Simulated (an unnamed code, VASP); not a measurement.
# HfB4: VASP beside the unnamed code

The input INCAR:

```
SYSTEM = HfB4
ALGO = Normal
EDIFF = 1E-7
EDIFFG = -0.01
ENCUT = 600
GGA = PE
IBRION = 2
ISIF = 3
ISMEAR = 0
LASPH = .True.
LCHARG = .False.
LREAL = .False.
LWAVE = .False.
NELM = 60
NSW = 100
PREC = Accurate
SIGMA = 0.1
```

KPOINTS

```
k-points
0
Gamma
  12 12 12
  0 0 0
```

Contents of POSCAR:

```
HfB4
1.0
    1.8981141024      1.0958766880      4.6363236962
   -1.8981141024      1.0958766880      4.6363236962
    0.0000000000     -2.1917533759      4.6363236962
Hf B
1 4
Direct
    0.5000000000      0.5000000000      0.5000000000
    0.6828346794      0.6828346794      0.6828346794
    0.3171653206      0.3171653206      0.3171653206
    0.7990660109      0.7990660109      0.7990660109
    0.2009339891      0.2009339891      0.2009339891
```

Input for the unnamed code:

```yaml
crystal:
  lattice:
    - [1.8981141024, 1.095876688, 4.6363236962]
    - [-1.8981141024, 1.095876688, 4.6363236962]
    - [0.0, -2.1917533759, 4.6363236962]
  atoms:
    - { symbol: Hf, position: [0.5, 0.5, 0.5] }
    - { symbol: B, position: [0.6828346794, 0.6828346794, 0.6828346794] }
    - { symbol: B, position: [0.3171653206, 0.3171653206, 0.3171653206] }
    - { symbol: B, position: [0.7990660109, 0.7990660109, 0.7990660109] }
    - { symbol: B, position: [0.2009339891, 0.2009339891, 0.2009339891] }
basis:
  ecutwfc: 420
kpoints:
  mp_grid: { grid: [12, 12, 12] }
hamiltonian:
  xc: pbe
scf:
  occupations: { method: gaussian, width: 0.1 }
output:
  forces: true
  stress: true
  eigenvalues: true
relax:
  adjacent_minimum: "off"
  f_tol: 0.01
  max_steps: 80
  cell: { stress_tol: 0.05 }
```

Alike in both runs: task relaxation of cell and atoms; functional PBE; k mesh 12 × 12 × 12; occupations gaussian, width 0.1 eV; no spin polarisation.

|  | VASP | unnamed code |
| --- | --- | --- |
| version | VASP 6.6.1 | unnamed code |
| potentials or method | VASP PAW PBE potentials, release 64 (Hf_pv, B) | scalar-relativistic, plane waves, PAW |
| plane-wave cutoff (eV) | 600 | 420 |
| valence electrons in the cell | 22 | 38 |

|  | VASP | unnamed code | unnamed code less VASP |
| --- | --- | --- | --- |
| gap on the k mesh at the Fermi level, each at its own relaxed structure (eV) | none | none | - |
| relaxed volume (Å³/atom) | 11.55 | 11.55 | +0.003 |
| relaxed length of the cell vector where the two differ most in proportion (Å) | 5.132 | 5.136 | +0.0040 |

A gap of «none» marks a metal or a gap that the smearing closes. VASP's potentials hold 22 valence electrons a cell and the unnamed code's 38, so a difference there can come from the potentials and not from the codes.

Spin-orbit coupling is off throughout.

Cost of the runs:

|  | VASP | unnamed code |
| --- | --- | --- |
| wall time | not given | 49 s |
| run on | 1 core | 1 thread |
| processor | Intel Xeon 8259CL | Arm Neoverse V2 |
| launch command | `mpirun -np 1 vasp_std > vasp.out` | `dft run input.yaml --threads 1 --pin off --max-ram 2560MiB --backend cpu --events-out ev --progress --plain --runs-dir out` |

Each run was timed once on a host shared with other jobs, which can slow it. The unnamed code's time covers its whole relaxation, of 4 steps. The unnamed code was a development build. These times show the scale of the cost.
